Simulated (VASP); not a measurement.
Write the native input for VASP 6.6.1 that does the following.

| Quantity | Value |
| --- | --- |
| Task | G0W0 quasiparticle levels |
| Functional | LDA |
| Potentials or basis | VASP PAW LDA potentials, release 64 (B_GW, N_GW) |
| Cutoff | 500 eV |
| k mesh | 4 × 4 × 4 |
| Occupations | gaussian, width 0.01 eV |
| Spin | no spin polarisation |
| Dipole correction | no |
| GW scheme | G0W0 |
| GW iterations | 1 |
| Cutoff of the response function | 60 |
| Frequency points | 48 |
| Empty bands | 30 |
| Further INCAR settings | ALGO = EVGW0; EDIFF = 1e-08; NBANDS = 34 |

BN:

```xyz
2
Lattice="0.0000 1.8048 1.8048 1.8048 0.0000 1.8048 1.8048 1.8048 0.0000" Properties=species:S:1:pos:R:3 pbc="T T T"
B     0.0000    0.0000    0.0000
N     0.9024    0.9024    0.9024
```

One way to write it, as run:

POSCAR

```
BN
1.0
    0.0000000000      1.8048254535      1.8048254535
    1.8048254535      0.0000000000      1.8048254535
    1.8048254535      1.8048254535      0.0000000000
B N
1 1
Direct
    0.0000000000      0.0000000000      0.0000000000
    0.2500000000      0.2500000000      0.2500000000
```

INCAR.step1

```
SYSTEM = BN
ALGO = Normal ; EDIFF = 1E-8
ENCUT = 500 ; ISMEAR = 0
LASPH = .True. ; LCHARG = .False.
LREAL = .False. ; LWAVE = .True.
NELM = 60 ; PREC = Accurate
SIGMA = 0.01
```

INCAR.step2

```
SYSTEM = BN
ALGO = Exact ; EDIFF = 1E-8
ENCUT = 500 ; ISMEAR = 0
ISTART = 1 ; LASPH = .True.
LCHARG = .False. ; LOPTICS = .True.
LREAL = .False. ; LWAVE = .True.
NBANDS = 34 ; NELM = 1
PREC = Accurate ; SIGMA = 0.01
```

INCAR.step3

```
SYSTEM = BN
ALGO = EVGW0 ; EDIFF = 1E-8
ENCUT = 500 ; ENCUTGW = 60
ISMEAR = 0 ; ISTART = 1
LASPH = .True. ; LCHARG = .False.
LREAL = .False. ; LWAVE = .False.
NBANDS = 34 ; NBANDSGW = 12
NELMGW = 1 ; NOMEGA = 48
PREC = Accurate ; PRECFOCK = Fast
SIGMA = 0.01
```

KPOINTS

```
k-points
0
Gamma
  4 4 4
  0 0 0
```

Potentials or basis: VASP PAW LDA potentials, release 64 (B_GW, N_GW).

Launch:

```console
$ cat potpaw_LDA.64/B_GW/POTCAR potpaw_LDA.64/N_GW/POTCAR > POTCAR
$ cp INCAR.step1 INCAR
$ mpirun -np 1 vasp_std > vasp.out
$ cp INCAR.step2 INCAR
$ mpirun -np 1 vasp_std > vasp.out
$ cp INCAR.step3 INCAR
$ mpirun -np 1 vasp_std > vasp.out
```

It gave:

The band gap on the k mesh, mean-field level is 4.33 eV, indirect (least direct gap 8.68 eV). The quasiparticle gap is 5.45 eV and the least direct quasiparticle gap is 10.69 eV.

Caveat: the k points lie up to 0.75 Å⁻¹ apart; bands, screening cutoff and mesh are small and nothing is extrapolated, so the quasiparticle values aren't converged.

Wall time 6.9 s on 1 thread of Intel Xeon 6975P-C, with other jobs on the host, peak memory 0.13 GiB.
